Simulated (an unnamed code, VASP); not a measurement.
**Bi: VASP beside the unnamed code**

INCAR

```
SYSTEM = Bi
PREC = Accurate
ENCUT = 520
EDIFF = 1E-7
ISMEAR = -1
SIGMA = 0.1
LREAL = .False.
LASPH = .True.
NELM = 100
ALGO = Normal
ISIF = 2
LWAVE = .False.
LCHARG = .False.
NBANDS = 14
```

KPOINTS

```
Automatic mesh
0
Gamma
  11 11 11
  0 0 0
```

The input POSCAR:

```
Bi
1.0
    3.1955766747      0.0000000000      0.0000000000
    0.0000000000      3.1955766747      0.0000000000
    0.0000000000      0.0000000000      3.1955766747
Bi
1
Direct
    0.0000000000      0.0000000000      0.0000000000
```

Input for the unnamed code:

```yaml
crystal:
  lattice:
    - [3.1955766747, 0.0, 0.0]
    - [0.0, 3.1955766747, 0.0]
    - [0.0, 0.0, 3.1955766747]
  atoms:
    - { symbol: Bi, position: [0.0, 0.0, 0.0] }
hamiltonian:
  xc: lda
  pseudopotentials:
    kind: paw
    paw:
      Bi: "pseudopotentials/Bi.paw"
basis:
  ecutwfc: 420
  fft_grid_basis: typed
kpoints:
  mp_grid: { grid: [11, 11, 11], shift: [0, 0, 0] }
magnetization:
  spin_polarized: false
scf:
  occupations: { method: fermi_dirac, width: 0.1 }
  lower_state_search: "off"
output:
  stress: true
```

Alike in both runs: task single point; functional LDA; k mesh 11 × 11 × 11; occupations fermi-dirac, width 0.1 eV; no spin polarisation.

|  | VASP | unnamed code |
| --- | --- | --- |
| version | VASP 6.6.1 | unnamed code |
| potentials or method | VASP PAW LDA potentials, release 64 (Bi_d), cutoff 520 eV | plane waves (420 eV) with PAW, scalar-relativistic |
| valence electrons in the cell | 15 | 15 |

```csv
,VASP,unnamed code,unnamed code less VASP
pressure (GPa),0.3,0.2,-0.08
```

LDA's correlation is that of Perdew and Zunger in VASP and of Perdew and Wang (1992) in the unnamed code.

Spin-orbit coupling is off throughout.
